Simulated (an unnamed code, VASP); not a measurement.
One calculation of ZrInS3, two programs

```xyz
5
Lattice="4.8878 0.0000 0.0000 0.0000 4.8878 0.0000 0.0000 0.0000 4.8878" Properties=species:S:1:pos:R:3 pbc="T T T"
Zr    2.4439    2.4439    2.4439
In    0.0000    0.0000    0.0000
S     2.4439    0.0000    0.0000
S     0.0000    2.4439    0.0000
S     0.0000    0.0000    2.4439
```

Alike in both runs: functional PBE; k mesh 4 × 4 × 4; occupations gaussian, width 0.1 eV; no spin polarisation.

The unnamed code relaxed the structure, and its values are those at the end. VASP's run is a single point on that final structure, the one shown.

```csv
,VASP,unnamed code
version,VASP 6.6.1,unnamed code
potentials or method,"VASP PAW PBE potentials, release 64 (Zr_sv, In_d, S)","scalar-relativistic, plane waves, PAW"
plane-wave cutoff (eV),520,420
valence electrons in the cell,43,43
```

|  | VASP | unnamed code | unnamed code less VASP |
| --- | --- | --- | --- |
| gap on the k mesh at the Fermi level (eV) | none | none | - |
| pressure (GPa) | -0.1 | -0.1 | +0.05 |

A gap of «none» marks a metal or a gap that the smearing closes. With one functional, cell and mesh, what is left measures potentials, basis and numerics.

Run times:

- unnamed code: 6.3 s of wall time on 1 thread of an AMD EPYC 9R45 (Zen 5), started by `dft run input.yaml --threads 1 --pin off --max-ram 2560MiB --backend cpu --events-out ev --progress --plain --runs-dir out`.

Each run was timed once on a host shared with other jobs, which can slow it. The unnamed code's time covers its whole relaxation, of 5 steps. The unnamed code was a development build.
